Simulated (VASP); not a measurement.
Runs of VASP 6.6.1 on Pb. The structure is that of space group Fm-3m (No. 225), or close to it. The cells are those of the table. 

```tsv
task	cell	k mesh	cutoff (eV)	gap on the mesh (eV)	pressure (GPa)	relaxed volume (Å³/atom)
relaxation of cell and atoms	relaxed from a = 2.803 Å, angles 60.0°, 1 atom	8 × 8 × 8	600	none	-0.1	(a)
single point	a = 2.803 Å, angles 60.0°, 1 atom	8 × 8 × 8	520	none	168.1	-
relaxation of cell and atoms	relaxed from a = 3.560 Å, angles 60.0°, 1 atom	14 × 14 × 14	600	none	0.0	32.04
single point	a = 3.560 Å, angles 60.0°, 1 atom	8 × 8 × 8	520	none	0.1	-
single point	a = 3.564 Å, angles 60.0°, 1 atom	14 × 14 × 14	520	none	0.0	-
```

Alike in all rows: level PBE; potentials or basis VASP PAW PBE potentials, release 64 (Pb_d); no spin polarisation; smearing gaussian 0.1 eV.

Q: Fill in the values left out.

A: (a) 31.93.

Caveats: spin-orbit coupling is left out, which moves the levels of the heavy elements; the volume moved by over 15 % at a fixed basis, so the end points are rough (at least some runs); the cell stands under pressure (at least some runs).

A k mesh can miss the band edges, and the runs leave out spin-orbit coupling on Pb.

A gap of «none» marks levels without a gap at the run's occupations.

Wall times: PBE single point (3 runs), 6 to 33 s each; PBE cell relaxation (2 runs), 35 to 37 s each. They ran on one MPI rank of Intel Xeon Platinum 8259CL (Skylake/Cascade Lake). Launch command: `mpirun -np 1 vasp_std > vasp.out`. The times give a sense of scale, and aren't a controlled comparison. The hosts were shared with other jobs.
